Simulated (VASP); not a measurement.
# Si (Fd-3m) in VASP: notebook

Runs on Si. Level: r2SCAN. Tasks: single point, relaxation of cell and atoms.

Program: VASP 6.6.1. These are calculated values, not measurements. Logs are shortened: lines on timing, memory, paths and dates and some standing lists are left out, and cuts for length are marked.

### Step 1. The cell of the first run

The structure is cubic, space group Fd-3m (No. 227). Conventional cell: a = 5.442 Å, b = 5.442 Å, c = 5.442 Å, α = 90.00°, β = 90.00°, γ = 90.00°. Within 3.1 Å of Si (site symmetry -43m) lie 4 Si at 2.36 Å.

### Step 2. Single point, r2SCAN

File POSCAR:

```
Si
1.0
    0.0000000000      2.7208273407      2.7208273407
    2.7208273407      0.0000000000      2.7208273407
    2.7208273407      2.7208273407      0.0000000000
Si
2
Direct
    0.0000000000      0.0000000000      0.0000000000
    0.2500000000      0.2500000000      0.2500000000
```

File INCAR.step1:

```
SYSTEM = Si
  PREC = Accurate
  ENCUT = 520
  ISMEAR = 0
  SIGMA = 0.1
  LREAL = .False.
  LASPH = .True.
  NELM = 60
  NBANDS = 11
  GGA = PE
  ALGO = Normal
  EDIFF = 1E-4
  LWAVE = .True.
  LCHARG = .False.
```

File INCAR.step2:

```
SYSTEM = Si
  PREC = Accurate
  ENCUT = 520
  EDIFF = 1E-6
  ISMEAR = 0
  SIGMA = 0.1
  LREAL = .False.
  LASPH = .True.
  NELM = 60
  ALGO = Normal
  ISIF = 2
  LWAVE = .False.
  LCHARG = .False.
  METAGGA = R2SCAN
  LMIXTAU = .True.
  NBANDS = 11
  ISTART = 1
```

File KPOINTS:

```
regular mesh
0
Gamma
  6 6 6
  0 0 0
```

Potentials or basis: VASP PAW PBE potentials, release 64 (Si).

Launch:

```sh
> cat potpaw_PBE.64/Si/POTCAR > POTCAR
> cp INCAR.step1 INCAR
> mpirun -np 1 vasp_std > vasp.out
> cp INCAR.step2 INCAR
> mpirun -np 1 vasp_std > vasp.out
```

OUTCAR:

```text
SYSTEM = Si
   PREC = Accurate
   ENCUT = 520
   EDIFF = 1E-6
   ISMEAR = 0
   LREAL = .False.
   LASPH = .True.
   NELM = 60
   ISIF = 2
   METAGGA = R2SCAN
   ISTART = 1

 ion  position               nearest neighbor table
   1  0.000  0.000  0.000-   2 2.36   2 2.36   2 2.36   2 2.36
   2  0.250  0.250  0.250-   1 2.36   1 2.36   1 2.36   1 2.36

  LATTYP: Found a face centered cubic cell.
 ALAT       =     5.4416546814

  Lattice vectors:

 A1 = (   0.0000000000,   2.7208273407,   2.7208273407)
 A2 = (   2.7208273407,   0.0000000000,   2.7208273407)
 A3 = (   2.7208273407,   2.7208273407,   0.0000000000)

Analysis of symmetry for initial positions (statically):
=====================================================================
 Subroutine PRICEL returns:
 Original cell was already a primitive cell.

 Routine SETGRP: Setting up the symmetry group for a
 face centered cubic supercell.

 Subroutine GETGRP returns: Found 48 space group operations
 (whereof 24 operations were pure point group operations)
 out of a pool of 48 trial point group operations.

The static configuration has the point symmetry T_d .
 The point group associated with its full space group is O_h .

Analysis of symmetry for dynamics (positions and initial velocities):
=====================================================================
 Subroutine PRICEL returns:
 Original cell was already a primitive cell.

 Routine SETGRP: Setting up the symmetry group for a
 face centered cubic supercell.

 Subroutine GETGRP returns: Found 48 space group operations
 (whereof 24 operations were pure point group operations)
 out of a pool of 48 trial point group operations.

The dynamic configuration has the point symmetry T_d .
 The point group associated with its full space group is O_h .

 Subroutine INISYM returns: Found 48 space group operations
 (whereof 24 operations are pure point group operations),
 and found     1 'primitive' translations

----------------------------------------------------------------------------------------

                                     Primitive cell

  volume of cell :      40.2840

  direct lattice vectors                    reciprocal lattice vectors
     0.000000000  2.720827341  2.720827341    -0.183767633  0.183767633  0.183767633
     2.720827341  0.000000000  2.720827341     0.183767633 -0.183767633  0.183767633
     2.720827341  2.720827341  0.000000000     0.183767633  0.183767633 -0.183767633

  length of vectors
     3.847830926  3.847830926  3.847830926     0.318294877  0.318294877  0.318294877

  position of ions in fractional coordinates (direct lattice)
     0.000000000  0.000000000  0.000000000
     0.250000000  0.250000000  0.250000000

  ion indices of the primitive-cell ions
   primitive index   ion index
                 1           1
                 2           2

----------------------------------------------------------------------------------------

 KPOINTS: regular mesh

Automatic generation of k-mesh.
 Grid dimensions read from file:
 generate k-points for:    6    6    6

 Generating k-lattice:

  Cartesian coordinates                     Fractional coordinates (reciprocal lattice)
    -0.030627939  0.030627939  0.030627939     0.166666667  0.000000000  0.000000000
     0.030627939 -0.030627939  0.030627939     0.000000000  0.166666667  0.000000000
     0.030627939  0.030627939 -0.030627939     0.000000000  0.000000000  0.166666667

  Length of vectors
     0.053049146  0.053049146  0.053049146

  Shift w.r.t. Gamma in fractional coordinates (k-lattice)
     0.000000000  0.000000000  0.000000000

 Subroutine IBZKPT returns following result:
 ===========================================

 Found     16 irreducible k-points:

 Following reciprocal coordinates:
            Coordinates               Weight
  0.000000  0.000000  0.000000      1.000000
  0.166667  0.000000  0.000000      8.000000
  0.333333  0.000000  0.000000      8.000000
  0.500000  0.000000  0.000000      4.000000
  0.166667  0.166667  0.000000      6.000000
  0.333333  0.166667  0.000000     24.000000
[... 8 lines left out ...]
 -0.333333  0.333333  0.166667     24.000000
 -0.333333  0.500000  0.166667     12.000000
   k-points           NKPTS =     16   k-points in BZ     NKDIM =     16   number of bands    NBANDS=     11
   number of dos      NEDOS =    301   number of ions     NIONS =      2
   total plane-waves  NPLWV =  27000
   dimension x,y,z NGX =    30 NGY =   30 NGZ =   30
   dimension x,y,z NGXF=    60 NGYF=   60 NGZF=   60
   ions per type =               2
   NGX,Y,Z   is equivalent  to a cutoff of  12.96, 12.96, 12.96 a.u.
   NGXF,Y,Z  is equivalent  to a cutoff of  25.92, 25.92, 25.92 a.u.
 SYSTEM =  Si
   PREC   = accura    normal or accurate (medium, high low for compatibility)
   ISTART =      1    job   : 0-new  1-cont  2-samecut
   ICHARG =      0    charge: 1-file 2-atom 10-const
   ISPIN  =      1    spin polarized calculation?
   LNONCOLLINEAR =      F non collinear calculations
   LSORBIT =      F    spin-orbit coupling
   LASPH  =      T    aspherical Exc in radial PAW
   ENCUT  =  520.0 eV  38.22 Ry    6.18 a.u.   7.15  7.15  7.15*2*pi/ulx,y,z
   NELM   =     60;   NELMIN=  2; NELMDL=  0     # of ELM steps
   EDIFF  = 0.1E-05   stopping-criterion for ELM
   LREAL  =      F    real-space projection
   EDIFFG = 0.1E-04   stopping-criterion for IOM
   NSW    =      0    number of steps for IOM
   IBRION =     -1    ionic relax: 0-MD 1-quasi-New 2-CG
   NFREE  =      0    steps in history (QN), initial steepest desc. (CG)
   ISIF   =      2    stress and relaxation
   ISYM   =      2    0-nonsym 1-usesym 2-fastsym
   POTIM  = 0.5000    time-step for ionic-motion
   TEBEG  =    0.0;   TEEND  =   0.0 temperature during run
   PSTRESS=    0.0 pullay stress
   NELECT =       8.0000    total number of electrons
   NUPDOWN=      -1.0000    fix difference up-down
   EMIN   =  10.00;   EMAX   =-10.00  energy-range for DOS
   EFERMI =   0.00;   METHOD = LEGACY
   ISMEAR =     0;   SIGMA  =   0.10  broadening in eV -4-tet -1-fermi 0-gaus
   EFERMI_NEDOS =   21; number of points for ismear=-14 and -15
   IALGO  =     38    algorithm
   IMIX   =      4    mixing-type and parameters
     AMIX     =   0.40;   BMIX     =  1.00
     AMIX_MAG =   1.60;   BMIX_MAG =  1.00
  volume/ion in A,a.u.               =      20.14       135.93
  Fermi-wavevector in a.u.,A,eV,Ry     =   0.955126  1.804926 12.412119  0.912265
  Thomas-Fermi vector in A             =   2.083935
   LORBIT       =      0    0 simple, 1 ext, 2 COOP (PROOUT), +10 PAW based schemes
   METAGGA = R2SCAN    functional components
   LHFCALC =     F    Hartree Fock is set to
   AEXX    =    0.0000 exact exchange contribution
   IVDW    =     0    specifies the selected vdW correction
   LEPSILON=     F    determine dielectric tensor
   LRPA    =     F    only Hartree local field effects (RPA)
 non-spin polarized calculation
 Gauss-broadening in eV      SIGMA  =   0.10
  energy-cutoff  :      520.00
  volume of cell :       40.28
 maximum number of plane-waves:      1106
 NGX is ok and might be reduce to    30
   NGX = 15   NGY = 15   NGZ = 15

 number of electron       8.0000001 magnetization

 Free energy of the ion-electron system (eV)
  ---------------------------------------------------
  ext. energy  EPLUGINS =         0.00000000
  ---------------------------------------------------
  free energy    TOTEN  =       -17.52900492 eV

  energy without entropy =      -17.52900492  energy(sigma->0) =      -17.52900492

 E-fermi :   6.1112     XC(G=0):  -9.8271

 val. band max:        5.6828001244   @ k =   0.0000   0.0000   0.0000
 cond. band min:       6.6120875517   @ k =   0.5000   0.5000   0.0000
 fundamental gap:      0.9292874273
 Fermi energy:         6.1111708776

 k-point     1 :       0.0000    0.0000    0.0000
  band No.  band energies     occupation
      1      -6.8005      2.00000
      2       5.6828      2.00000
      3       5.6828      2.00000
      4       5.6828      2.00000
      5       8.4369      0.00000
      6       8.4369      0.00000
      7       8.4369      0.00000
      8       9.5988      0.00000
      9      13.8030      0.00000
     10      13.8030      0.00000
     11      14.3524      0.00000

 k-point     2 :       0.1667    0.0000    0.0000
  band No.  band energies     occupation
      1      -6.4223      2.00000
      2       3.2365      2.00000
      3       5.2091      2.00000
      4       5.2091      2.00000
      5       8.3362      0.00000
      6       9.1202      0.00000
      7       9.1202      0.00000
      8      11.6700      0.00000
      9      13.1757      0.00000
     10      13.1757      0.00000
     11      15.4811      0.00000

 k-point     3 :       0.3333    0.0000    0.0000
  band No.  band energies     occupation
      1      -5.3595      2.00000
      2       0.1522      2.00000
      3       4.6262      2.00000
      4       4.6262      2.00000
      5       7.7688      0.00000
      6       9.4418      0.00000
      7       9.4418      0.00000
      8      14.1436      0.00000
      9      14.1436      0.00000
     10      14.1508      0.00000
     11      15.5119      0.00000

 k-point     4 :       0.5000    0.0000    0.0000
  band No.  band energies     occupation
      1      -4.3633      2.00000
      2      -1.5564      2.00000
      3       4.4152      2.00000
      4       4.4152      2.00000
      5       7.5442      0.00000
      6       9.2710      0.00000
      7       9.2710      0.00000
      8      14.0071      0.00000
      9      16.8274      0.00000
     10      16.8274      0.00000
     11      17.7635      0.00000

 k-point     5 :       0.1667    0.1667    0.0000
  band No.  band energies     occupation
      1      -6.2935      2.00000
      2       3.6139      2.00000
      3       4.4332      2.00000
      4       4.4332      2.00000
      5       7.5934      0.00000
      6      10.3192      0.00000
      7      10.3192      0.00000
      8      10.3974      0.00000
      9      12.8245      0.00000
     10      14.3720      0.00000
     11      16.1765      0.00000
[... 99 lines left out ...]
 k-point    13 :       0.5000    0.5000    0.0000
  band No.  band energies     occupation
      1      -2.4548      2.00000
      2      -2.4548      2.00000
      3       2.6868      2.00000
      4       2.6868      2.00000
      5       6.6121      0.00000
      6       6.6121      0.00000
      7      16.5101      0.00000
      8      16.5101      0.00000
      9      17.2814      0.00000
     10      17.2814      0.00000
     11      18.8869      0.00000

 k-point    14 :       0.5000    0.3333    0.1667
  band No.  band energies     occupation
      1      -4.4028      2.00000
      2      -0.1731      2.00000
      3       1.9789      2.00000
      4       3.2903      2.00000
      5       8.8040      0.00000
      6       9.7201      0.00000
      7      10.2742      0.00000
      8      13.2157      0.00000
      9      15.2639      0.00000
     10      16.2389      0.00000
     11      19.5495      0.00000

 k-point    15 :      -0.3333    0.3333    0.1667
  band No.  band energies     occupation
      1      -3.3725      2.00000
      2      -1.4314      2.00000
      3       1.5259      2.00000
      4       2.8062      2.00000
      5       9.3285      0.00000
      6       9.5660      0.00000
      7      12.2109      0.00000
      8      12.6750      0.00000
      9      13.7422      0.00000
     10      17.4744      0.00000
     11      18.3941      0.00000

 k-point    16 :      -0.3333    0.5000    0.1667
  band No.  band energies     occupation
      1      -2.3309      2.00000
      2      -2.3309      2.00000
      3       1.8939      2.00000
      4       1.8939      2.00000
      5       8.7104      0.00000
      6       8.7104      0.00000
      7      12.9212      0.00000
      8      12.9212      0.00000
      9      16.9286      0.00000
     10      16.9286      0.00000
     11      19.4340      0.00000

------------------------ aborting loop because EDIFF is reached ----------------------------------------

  FORCE on cell =-STRESS in cart. coord.  units (eV):
  Direction    XX          YY          ZZ          XY          YZ          ZX
  --------------------------------------------------------------------------------------
  -------------------------------------------------------------------------------------
  Total       -0.0082965     -0.0082965     -0.0082965     -0.0000000      0.0000000     -0.0000000
  in kB       -0.3299687     -0.3299687     -0.3299687     -0.0000000      0.0000000     -0.0000000
  external PRESSURE =      -0.3299687 kB  Pullay stress =       0.0000000 kB

 VOLUME and BASIS-vectors are now :
 -----------------------------------------------------------------------------
  energy-cutoff  :      520.00
  volume of cell :       40.28
      direct lattice vectors                 reciprocal lattice vectors
     0.000000000  2.720827341  2.720827341    -0.183767633  0.183767633  0.183767633
     2.720827341  0.000000000  2.720827341     0.183767633 -0.183767633  0.183767633
     2.720827341  2.720827341  0.000000000     0.183767633  0.183767633 -0.183767633

 POSITION                                       TOTAL-FORCE (eV/Angst)
 -----------------------------------------------------------------------------------
      0.00000      0.00000      0.00000         0.000000     -0.000000     -0.000000
      1.36041      1.36041      1.36041        -0.000000      0.000000      0.000000
 -----------------------------------------------------------------------------------
    total drift:                               -0.000000     -0.000000     -0.000000

  FREE ENERGIE OF THE ION-ELECTRON SYSTEM (eV)
  ---------------------------------------------------
  free  energy   TOTEN  =       -17.5290049167 eV

  energy  without entropy=      -17.5290049167  energy(sigma->0) =      -17.52900492
```

It took 22 s on 1 thread of AMD EPYC 9R14, shared host; peak memory 0.13 GiB.

Results:

```
Free energy            : -17.5290 eV
Pressure               : 0.0 GPa
Band gap on the k mesh : 0.93 eV, indirect (least direct gap 2.75 eV)
```

Caveat: the PAW data sets were made with another functional, which shifts forces and pressure a little. A k mesh can miss the band edges.

### Step 3. Single point, r2SCAN

This run uses another cell than the first one, of 22.56 Å³/atom, 1.120 times its volume.

File POSCAR:

```
Si
1.0
    0.0000000000      2.8257244376      2.8257244376
    2.8257244376      0.0000000000      2.8257244376
    2.8257244376      2.8257244376      0.0000000000
Si
2
Direct
    0.0000000000      0.0000000000      0.0000000000
    0.2500000000      0.2500000000      0.2500000000
```

File INCAR.step1:

```
SYSTEM = Si
PREC = Accurate ; ENCUT = 520
ISMEAR = 0 ; SIGMA = 0.1
LREAL = .FALSE. ; LASPH = .TRUE.
NELM = 60 ; NBANDS = 11
GGA = PE ; ALGO = Normal
EDIFF = 1E-4 ; LWAVE = .TRUE.
LCHARG = .FALSE.
```

File INCAR.step2:

```
SYSTEM = Si
PREC = Accurate ; ENCUT = 520
EDIFF = 1E-6 ; ISMEAR = 0
SIGMA = 0.1 ; LREAL = .FALSE.
LASPH = .TRUE. ; NELM = 60
ALGO = Normal ; ISIF = 2
LWAVE = .FALSE. ; LCHARG = .FALSE.
METAGGA = R2SCAN ; LMIXTAU = .TRUE.
NBANDS = 11 ; ISTART = 1
```

File KPOINTS:

```
Automatic mesh
0
G
  6 6 6
  0 0 0
```

Potentials or basis: VASP PAW PBE potentials, release 64 (Si).

Launch:

```sh
> cat potpaw_PBE.64/Si/POTCAR > POTCAR
> cp INCAR.step1 INCAR
> mpirun -np 1 vasp_std > vasp.out
> cp INCAR.step2 INCAR
> mpirun -np 1 vasp_std > vasp.out
```

Run time: 22 s. Hardware: 1 thread of AMD EPYC 9R14, shared host; peak memory 0.13 GiB.

The run converged. Its results:

```yaml
Free_energy: -17.3830 eV
Pressure: -8.7 GPa
Band_gap_on_the_k_mesh: 1.07 eV, indirect (least direct gap 2.57 eV)
```

Levels at points of the mesh, in eV from the valence-band top:
```
           k point  band 2  band 3  band 4  band 5  band 6  band 7
(0.00, 0.00, 0.00)    0.00    0.00    0.00    2.57    2.69    2.69
(0.50, 0.00, 0.00)   -6.73   -1.16   -1.16    1.43    3.61    3.61
(0.50, 0.50, 0.00)   -7.78   -2.70   -2.70    1.12    1.12    9.81
```

Caveat: the PAW data sets were made with another functional, which shifts forces and pressure a little.

### Step 4. Relaxation of cell and atoms, r2SCAN

This run uses another cell than the first one, of 22.56 Å³/atom, 1.120 times its volume.

POSCAR is that of step 3.

File INCAR.step1:

```
SYSTEM = Si
PREC = Accurate
ENCUT = 600
ISMEAR = 0
SIGMA = 0.1
LREAL = .False.
LASPH = .True.
NELM = 100
GGA = PE
ALGO = Normal
EDIFF = 1E-4
LWAVE = .True.
LCHARG = .False.
```

File INCAR.step2:

```
SYSTEM = Si
PREC = Accurate
ENCUT = 600
EDIFF = 1E-6
ISMEAR = 0
SIGMA = 0.1
LREAL = .False.
LASPH = .True.
NELM = 100
ALGO = Normal
ISIF = 3
LWAVE = .False.
LCHARG = .False.
METAGGA = R2SCAN
LMIXTAU = .True.
IBRION = 2
NSW = 80
EDIFFG = -0.05
ISTART = 1
```

File KPOINTS:

```
Automatic mesh
0
Gamma
  6 6 6
  0 0 0
```

Launch:

```sh
> cat potpaw_PBE.64/Si/POTCAR > POTCAR
> cp INCAR.step1 INCAR
> mpirun -np 1 vasp_std > vasp.out
> cp INCAR.step2 INCAR
> mpirun -np 1 vasp_std > vasp.out
```

Run time: 57 s. Hardware: 1 thread of AMD EPYC 9R14, shared host; peak memory 0.15 GiB.

It converged, with:

| Property | Result |
| --- | --- |
| Free energy | -17.5287 eV |
| Relaxed volume | 20.15 Å³/atom |
| Relaxed cell | a = 3.848 Å, b = 3.848 Å, c = 3.848 Å, α = 60.00°, β = 60.00°, γ = 60.00° |
| Space group after relaxing (to 0.05 Å) | Fd-3m (No. 227) |
| Energy gained by relaxing | 73.1 meV/atom |
| Ionic steps | 3 |
| Pressure after relaxing | 0.0 GPa |
| Band gap on the k mesh | 0.93 eV, indirect (least direct gap 2.75 eV) |

The path:
| step | energy change (eV) | largest force (eV/Å) | pressure (GPa) | volume (Å³) |
| --- | --- | --- | --- | --- |
| 1 | 0.0000 | 0.0000 | -8.71 | 45.13 |
| 2 | -0.0844 | 0.0000 | 7.80 | 37.58 |
| 3 | -0.1461 | 0.0000 | -0.05 | 40.29 |

Final structure:
```yaml
crystal:
  lattice:
    - [0.00000, 2.72098, 2.72098]
    - [2.72098, 0.00000, 2.72098]
    - [2.72098, 2.72098, 0.00000]
  atoms:
    - { symbol: Si, position: [0.00000, 0.00000, 0.00000] }
    - { symbol: Si, position: [0.25000, 0.25000, 0.25000] }
```

Levels at points of the mesh, in eV from the valence-band top:
```csv
k point,band 1,band 2,band 3,band 4,band 5,band 6,band 7,band 8
"(0.00, 0.00, 0.00)",-12.48,0.00,0.00,0.00,2.75,2.75,2.75,3.91
"(0.50, 0.00, 0.00)",-10.05,-7.24,-1.27,-1.27,1.86,3.59,3.59,8.32
"(0.50, 0.50, 0.00)",-8.14,-8.14,-3.00,-3.00,0.93,0.93,10.83,10.83
```

Caveat: the PAW data sets were made with another functional, which shifts forces and pressure a little.

### Step 5. Overview

```tsv
task	cell	cutoff (eV)	gap on the mesh (eV)	pressure (GPa)
single point	a = 3.848 Å, angles 60.0°, 2 atoms	520	0.93	0.0
single point	a = 3.996 Å, angles 60.0°, 2 atoms	520	1.07	-8.7
relaxation of cell and atoms	relaxed from a = 3.996 Å, angles 60.0°, 2 atoms	600	0.93	0.0
```

Alike in all rows: level r2SCAN; potentials or basis VASP PAW PBE potentials, release 64 (Si); no spin polarisation; k mesh 6 × 6 × 6; smearing gaussian 0.1 eV.

Caveats: the PAW data sets were made with another functional, which shifts forces and pressure a little.

Total energies depend on the potentials used, so only differences within one code and one set of settings carry meaning.
